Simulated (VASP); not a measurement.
# Ta2Si (P1) in VASP: single point with r2SCAN

Aim: the single point of Ta2Si with r2SCAN.

All numbers are computed with VASP 6.6.1; they aren't measurements. Logs are shortened: lines on timing, memory, paths and dates and some standing lists are left out, and cuts for length are marked.

### Step 1. The cell of the first run

The typed cell holds 6 atoms: a = 5.054 Å, b = 4.996 Å, c = 5.042 Å, α = 103.36°, β = 105.83°, γ = 120.21°.

### Step 2. Single point, r2SCAN

POSCAR

```
Ta2Si
1.0
   -3.1352151937      3.0490344036      2.5335149993
    3.0934842448     -3.0435399949      2.4757331291
    3.1303686861      3.0386934872     -2.5267923988
Ta Si
4 2
Direct
    0.6550624683      0.8006492982      0.5160073376
    0.8287755016      0.3508092333      0.1609851986
    0.3803075488      0.1684540182      0.5109796438
    0.1759711353      0.6916033230      0.8411975825
    0.2697333859      0.2604811963     -0.0109546062
    0.7722034753      0.7847609141     -0.0022377297
```

INCAR.step1

```
SYSTEM = Ta2Si
  PREC = Accurate
  ENCUT = 520
  ISMEAR = 0
  SIGMA = 0.1
  LREAL = .False.
  LASPH = .True.
  NELM = 80
  NBANDS = 35
  GGA = PE
  ALGO = Normal
  EDIFF = 1E-4
  LWAVE = .True.
  LCHARG = .False.
```

INCAR.step2

```
SYSTEM = Ta2Si
  PREC = Accurate
  ENCUT = 520
  EDIFF = 1E-7
  ISMEAR = 0
  SIGMA = 0.1
  LREAL = .False.
  LASPH = .True.
  NELM = 80
  ALGO = Normal
  ISIF = 2
  LWAVE = .False.
  LCHARG = .False.
  METAGGA = R2SCAN
  LMIXTAU = .True.
  NBANDS = 35
  ISTART = 1
```

KPOINTS

```
regular mesh
0
Gamma
  4 4 4
  0 0 0
```

Potentials or basis: VASP PAW PBE potentials, release 64 (Ta_pv, Si).

The run is started by

```console
$ cat potpaw_PBE.64/Ta_pv/POTCAR potpaw_PBE.64/Si/POTCAR > POTCAR
$ cp INCAR.step1 INCAR
$ mpirun -np 1 vasp_std > vasp.out
$ cp INCAR.step2 INCAR
$ mpirun -np 1 vasp_std > vasp.out
```

OUTCAR:

```text
SYSTEM = Ta2Si
   PREC = Accurate
   ENCUT = 520
   EDIFF = 1E-7
   ISMEAR = 0
   LREAL = .False.
   LASPH = .True.
   NELM = 80
   ISIF = 2
   METAGGA = R2SCAN
   ISTART = 1

 ion  position               nearest neighbor table
   1  0.655  0.801  0.516-   6 2.37   5 2.59   5 2.62   3 2.73   3 2.81   6 2.82   4 3.07   2 3.16
                             4 3.18   3 3.18   2 3.21   2 3.28   4 3.33   4 3.45   2 3.50
   2  0.829  0.351  0.161-   5 2.48   6 2.60   6 2.60   5 2.79   4 2.84   4 2.90   4 2.96   3 3.03
                             3 3.15   1 3.16   3 3.18   1 3.21   1 3.28   1 3.50   3 3.51
   3  0.380  0.168  0.511-   5 2.61   6 2.67   6 2.69   1 2.73   5 2.73   1 2.81   2 3.03   4 3.09
                             4 3.13   2 3.15   4 3.17   2 3.18   1 3.18   4 3.51   2 3.51
   4  0.176  0.692  0.841-   5 2.52   6 2.58   5 2.65   6 2.65   2 2.84   2 2.90   2 2.96   1 3.07
                             3 3.09   3 3.13   3 3.17   1 3.18   1 3.33   1 3.45   3 3.51
   5  0.270  0.260  0.989-   6 2.46   2 2.48   4 2.52   6 2.55   1 2.59   3 2.61   1 2.62   4 2.65
                             3 2.73   2 2.79
   6  0.772  0.785  0.998-   1 2.37   5 2.46   5 2.55   4 2.58   2 2.60   2 2.60   4 2.65   3 2.67
                             3 2.69   1 2.82

  LATTYP: Found a triclinic cell.
 ALAT       =    12.2702591371
 B/A-ratio  =     0.7037560081
 C/A-ratio  =     0.8285211995
 COS(alpha) =     0.0003945865
 COS(beta)  =     0.4679344185
 COS(gamma) =     0.8795463085

  Lattice vectors:

 A1 = (  -9.2756062268,   3.0428920939,  -7.4339219878)
 A2 = (  -3.0517532959,   3.0380455862,  -7.4849812575)
 A3 = (  -9.3542216170,  -3.0338469795,   2.5778516685)

Analysis of symmetry for initial positions (statically):
=====================================================================
 Subroutine PRICEL returns:
 Original cell was already a primitive cell.

 Routine SETGRP: Setting up the symmetry group for a
 triclinic supercell.

 Subroutine GETGRP returns: Found  1 space group operations
 (whereof  1 operations were pure point group operations)
 out of a pool of  2 trial point group operations.

The static configuration has the point symmetry C_1 .

Analysis of symmetry for dynamics (positions and initial velocities):
=====================================================================
 Subroutine PRICEL returns:
 Original cell was already a primitive cell.

 Routine SETGRP: Setting up the symmetry group for a
 triclinic supercell.

 Subroutine GETGRP returns: Found  1 space group operations
 (whereof  1 operations were pure point group operations)
 out of a pool of  2 trial point group operations.
[... 114 lines left out ...]
   NFREE  =      0    steps in history (QN), initial steepest desc. (CG)
   ISIF   =      2    stress and relaxation
   ISYM   =      2    0-nonsym 1-usesym 2-fastsym
   POTIM  = 0.5000    time-step for ionic-motion
   TEBEG  =    0.0;   TEEND  =   0.0 temperature during run
   PSTRESS=    0.0 pullay stress
   NELECT =      52.0000    total number of electrons
   NUPDOWN=      -1.0000    fix difference up-down
   EMIN   =  10.00;   EMAX   =-10.00  energy-range for DOS
   EFERMI =   0.00;   METHOD = LEGACY
   ISMEAR =     0;   SIGMA  =   0.10  broadening in eV -4-tet -1-fermi 0-gaus
   EFERMI_NEDOS =   21; number of points for ismear=-14 and -15
   IALGO  =     38    algorithm
   IMIX   =      4    mixing-type and parameters
     AMIX     =   0.40;   BMIX     =  1.00
     AMIX_MAG =   1.60;   BMIX_MAG =  1.00
  volume/ion in A,a.u.               =      15.82       106.73
  Fermi-wavevector in a.u.,A,eV,Ry     =   1.339678  2.531624 24.418879  1.794737
  Thomas-Fermi vector in A             =   2.468051
   LORBIT       =      0    0 simple, 1 ext, 2 COOP (PROOUT), +10 PAW based schemes
   METAGGA = R2SCAN    functional components
   LHFCALC =     F    Hartree Fock is set to
   AEXX    =    0.0000 exact exchange contribution
   IVDW    =     0    specifies the selected vdW correction
   LEPSILON=     F    determine dielectric tensor
   LRPA    =     F    only Hartree local field effects (RPA)
 non-spin polarized calculation
 Gauss-broadening in eV      SIGMA  =   0.10
  energy-cutoff  :      520.00
  volume of cell :       94.89
 maximum number of plane-waves:      2581
 NGX is ok and might be reduce to    40
   NGX = 19   NGY = 19   NGZ = 19

 number of electron      52.0000000 magnetization

 Free energy of the ion-electron system (eV)
  ---------------------------------------------------
  ext. energy  EPLUGINS =         0.00000000
  ---------------------------------------------------
  free energy    TOTEN  =      -214.47522187 eV

  energy without entropy =     -214.46634638  energy(sigma->0) =     -214.47078413

 E-fermi :   7.5418     XC(G=0): -13.5364

 val. band max:        7.5048177775   @ k =   0.2500   0.2500  -0.0000
 cond. band min:       7.5618232197   @ k =   0.2500   0.2500   0.5000
 fundamental gap:      0.0570054422
 Fermi energy:         7.5417798258

 k-point     1 :       0.0000    0.0000    0.0000
  band No.  band energies     occupation
      1     -28.2862      2.00000
      2     -28.1882      2.00000
      3     -28.1617      2.00000
      4     -28.1494      2.00000
      5     -28.0386      2.00000
      6     -28.0163      2.00000
[... 901 lines left out ...]
     34      11.8146      0.00000
     35      12.2413      0.00000

 [... further k-points ...]

------------------------ aborting loop because EDIFF is reached ----------------------------------------

  FORCE on cell =-STRESS in cart. coord.  units (eV):
  Direction    XX          YY          ZZ          XY          YZ          ZX
  --------------------------------------------------------------------------------------
  -------------------------------------------------------------------------------------
  Total        2.3372659      7.4300669      4.9740017     -0.3151318     -1.9868668      1.8517768
  in kB       39.4631804    125.4517353     83.9827086     -5.3207915    -33.5469237     31.2660194
  external PRESSURE =      82.9658748 kB  Pullay stress =       0.0000000 kB

 VOLUME and BASIS-vectors are now :
 -----------------------------------------------------------------------------
  energy-cutoff  :      520.00
  volume of cell :       94.89
      direct lattice vectors                 reciprocal lattice vectors
    -3.135215194  3.049034404  2.533514999     0.001764119  0.164046035  0.199465520
     3.093484245 -3.043539995  2.475733129     0.162320931 -0.000092718  0.200983120
     3.130368686  3.038693487 -2.526792399     0.160809700  0.164391640  0.001159357

 POSITION                                       TOTAL-FORCE (eV/Angst)
 -----------------------------------------------------------------------------------
      2.03833      1.12849      2.33796        -1.137943     -2.584700      3.172415
     -1.00922      1.94845      2.56145        -0.311423      2.426819      0.504248
      0.92832      2.19958      0.08942         0.459943     -1.297372     -0.513047
      4.22102      0.98776      0.03252        -1.749336      0.158476     -0.937947
      3.05620      3.03505     -1.17086         1.326593     -0.969418     -0.495144
      3.12999      2.99792      1.37811         1.412167      2.266196     -1.730524
 -----------------------------------------------------------------------------------
    total drift:                                0.000005     -0.000080      0.000012

  FREE ENERGIE OF THE ION-ELECTRON SYSTEM (eV)
  ---------------------------------------------------
  free  energy   TOTEN  =      -214.4752218739 eV

  energy  without entropy=     -214.4663463794  energy(sigma->0) =     -214.47078413
```

OUTCAR.step1:

```text
SYSTEM = Ta2Si
   PREC = Accurate
   ENCUT = 520
   ISMEAR = 0
   LREAL = .False.
   LASPH = .True.
[... 1160 lines left out ...]
      4.22102      0.98776      0.03252        -1.771638      0.143445     -0.901660
      3.05620      3.03505     -1.17086         1.308039     -0.985053     -0.465063
      3.12999      2.99792      1.37811         1.436966      2.228860     -1.693631
 -----------------------------------------------------------------------------------
    total drift:                                0.000463     -0.001361      0.000661

  FREE ENERGIE OF THE ION-ELECTRON SYSTEM (eV)
  ---------------------------------------------------
  free  energy   TOTEN  =       -60.4218192678 eV

  energy  without entropy=      -60.4121748211  energy(sigma->0) =      -60.41699704
```

Run time: 14 min. Hardware: 1 thread of AMD EPYC 9755, shared host; peak memory 0.27 GiB.

Results:

- Free energy: -214.4752 eV
- Pressure: 8.3 GPa
- Largest force: 4.247 eV/Å
- Band gap on the k mesh: zero (bands 26 and 27 overlap by 0.59 eV)

Forces in eV/Å, atoms in the order of the input:
```
Ta  -1.138 -2.585  3.172
Ta  -0.311  2.427  0.504
Ta   0.460 -1.297 -0.513
Ta  -1.749  0.158 -0.938
Si   1.327 -0.969 -0.495
Si   1.412  2.266 -1.731
```

Stress tensor (GPa, compression positive):
```
 3.95 -0.53  3.13
-0.53 12.55 -3.35
 3.13 -3.35  8.40
```

Caveat: the k points lie up to 0.41 Å⁻¹ apart, too coarse for converged energies and pressures of a metal; the PAW data sets were made with another functional, which shifts forces and pressure a little; spin-orbit coupling is left out, which moves the levels of the heavy elements.

The gap in the log of VASP goes by the Fermi energy; the results here count the filled bands.